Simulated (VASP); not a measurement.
Here is a VASP 6.6.1 calculation.

Contents of INCAR:

```
  PREC = Accurate
  ENCUT = 520
  EDIFF = 1E-7
  ISMEAR = -1
  SIGMA = 0.05
  LREAL = F
  LASPH = T
  NELM = 100
  ALGO = Normal
  ISIF = 2
  LWAVE = F
  LCHARG = F
  GGA = PE
  NBANDS = 31
  KPAR = 2
```

KPOINTS

```
regular mesh
0
Gamma
  12 12 7
```

File POSCAR:

```
HPbNO4
1.0
    4.1992300000      0.1111700000      0.1681700000
    1.9160000000      3.8913200000      0.1256800000
    1.7608500000      1.2525900000      6.3726600000
H Pb N O
1 1 1 4
Direct
    0.8914500000      0.6820200000      0.6279600000
    0.1442600000      0.9287200000      0.8835200000
    0.2567000000      0.2886100000      0.3017100000
    0.8310800000      0.6505600000      0.7840500000
    0.3869400000      0.2238000000      0.1129500000
    0.3110400000      0.0357600000      0.4585600000
    0.0772600000      0.6063300000      0.3227500000
```

Potentials or basis: VASP PAW PBE potentials, release 64 (H, Pb_d, N, O).

Launch:

```bash
$ cat potpaw_PBE.64/H/POTCAR potpaw_PBE.64/Pb_d/POTCAR potpaw_PBE.64/N/POTCAR potpaw_PBE.64/O/POTCAR > POTCAR
$ mpirun -np 2 vasp_std > vasp.out
```

(1) What does it give for the largest force?

(2) What does it give for the pressure?

(3) What does it give for the band gap on the k mesh?

## Answers

(1) 0.424 eV/Å.

(2) 0.6 GPa.

(3) 2.75 eV (least direct gap 2.78 eV).

Caveat: the standard files for N, O and F lose accuracy on very short bonds; spin-orbit coupling is left out, which moves the levels of the heavy elements.

Time and hardware: the PBE single point behind this (7 atoms in its input) took 5.5 min of wall time on 2 MPI ranks of Intel Xeon 6975P-C (Granite Rapids). The host was shared, so the time is rough.
